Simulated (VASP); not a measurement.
BaHfO3, 5 atoms in the cell. The structure is cubic, space group Pm-3m (No. 221). Conventional cell: a = 4.184 Å, b = 4.184 Å, c = 4.184 Å, α = 90.00°, β = 90.00°, γ = 90.00°. Within 3.9 Å of Ba (site symmetry m-3m) lie 12 O at 2.96 Å and 8 Hf at 3.62 Å. Hf (site symmetry m-3m) has 6 O at 2.09 Å within 2.8 Å. Within 2.8 Å of O (site symmetry 4/mmm) lie 2 Hf at 2.09 Å. 

- Program: VASP 6.6.1
- Task: single point
- Functional: PBE
- Dispersion: D3(BJ)
- Potentials or basis: VASP PAW PBE potentials, release 64 (Ba_sv, Hf_pv, O)
- Cutoff: 600 eV
- k mesh: 6 × 6 × 6
- Occupations: gaussian, width 0.02 eV
- Spin: no spin polarisation
- Dipole correction: no
- Further INCAR settings: ALGO = Normal; EDIFF = 1e-06; NBANDS = 27

Potentials or basis: VASP PAW PBE potentials, release 64 (Ba_sv, Hf_pv, O).

Launch:

```sh
$ cat potpaw_PBE.64/Ba_sv/POTCAR potpaw_PBE.64/Hf_pv/POTCAR potpaw_PBE.64/O/POTCAR > POTCAR
$ mpirun -np 1 vasp_std > vasp.out
```

Hardware: 1 thread of AMD EPYC (Zen 3), with other jobs on the host.

Task: How long does it take, and how much memory?

Result: It took 56 s on 1 thread of AMD EPYC (Zen 3) (shared host), peak memory 0.21 GiB. Counts: scf iterations 14, k points 20.
